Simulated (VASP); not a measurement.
Set up this calculation in VASP 6.6.1, as the native input.

```
Task                   : single point
Functional             : r2SCAN
Potentials or basis    : VASP PAW PBE potentials, release 64 (Cs_sv, I)
Cutoff                 : 550 eV
k mesh                 : 6 × 6 × 6
Occupations            : gaussian, width 0.01 eV
Spin                   : no spin polarisation
Dipole correction      : no
Further INCAR settings : ALGO = Normal; EDIFF = 1e-06; NBANDS = 15
```

CsI:

```
CELL_PARAMETERS angstrom
0.00000 3.74757 3.74757
3.74757 0.00000 3.74757
3.74757 3.74757 0.00000
ATOMIC_POSITIONS crystal
Cs 0.00000 0.00000 0.00000
I 0.50000 0.50000 0.50000
```

This cell differs from its parent crystal: strain -3.7%.

These files were run (other wordings do the same):

POSCAR

```
CsI
1.0
    0.0000000000      3.7475669693      3.7475669693
    3.7475669693      0.0000000000      3.7475669693
    3.7475669693      3.7475669693      0.0000000000
Cs I
1 1
Direct
    0.0000000000      0.0000000000      0.0000000000
    0.5000000000      0.5000000000      0.5000000000
```

INCAR.step1

```
SYSTEM = CsI
PREC     = Accurate       ! precision mode
ENCUT    = 550            ! plane-wave cutoff, eV
ISMEAR   = 0              ! smearing method
SIGMA    = 0.01           ! smearing width, eV
LREAL    = .False.        ! projectors in reciprocal space
LASPH    = .True.         ! aspherical terms in the spheres
NELM     = 120            ! most SCF steps
NBANDS   = 15             ! bands
GGA      = PE             ! functional
ALGO     = Normal         ! electronic algorithm
EDIFF    = 1E-5           ! SCF threshold, eV
LWAVE    = .True.         ! write WAVECAR
LCHARG   = .False.        ! write CHGCAR
GGA_COMPAT= .False.
```

INCAR.step2

```
SYSTEM = CsI
PREC     = Accurate       ! precision mode
ENCUT    = 550            ! plane-wave cutoff, eV
EDIFF    = 1E-6           ! SCF threshold, eV
ISMEAR   = 0              ! smearing method
SIGMA    = 0.01           ! smearing width, eV
LREAL    = .False.        ! projectors in reciprocal space
LASPH    = .True.         ! aspherical terms in the spheres
NELM     = 120            ! most SCF steps
ALGO     = Normal         ! electronic algorithm
ISIF     = 2              ! what is computed and relaxed
LWAVE    = .False.        ! write WAVECAR
LCHARG   = .True.         ! write CHGCAR
METAGGA  = R2SCAN         ! meta-GGA
LMIXTAU  = .True.       
LELF     = .True.         ! ELF
LVHAR    = .True.       
NBANDS   = 15             ! bands
ISTART   = 1            
GGA_COMPAT= .False.
```

KPOINTS

```
Automatic mesh
0
Gamma
  6 6 6
  0 0 0
```

Potentials or basis: VASP PAW PBE potentials, release 64 (Cs_sv, I).

Run with:

```bash
$ cat potpaw_PBE.64/Cs_sv/POTCAR potpaw_PBE.64/I/POTCAR > POTCAR
$ cp INCAR.step1 INCAR
$ mpirun -np 1 vasp_std > vasp.out
$ cp INCAR.step2 INCAR
$ mpirun -np 1 vasp_std > vasp.out
```

Results of the run:

The pressure is 1.5 GPa and the band gap on the k mesh is 4.68 eV (least direct gap 4.72 eV).

Caveat: the cell differs from its parent crystal (strain -3.7%); the PAW data sets were made with another functional, which shifts forces and pressure a little; spin-orbit coupling is left out, which moves the levels of the heavy elements.

Run time: 3.6 min on 1 thread of Intel Xeon 8259CL (shared host), peak memory 0.29 GiB.
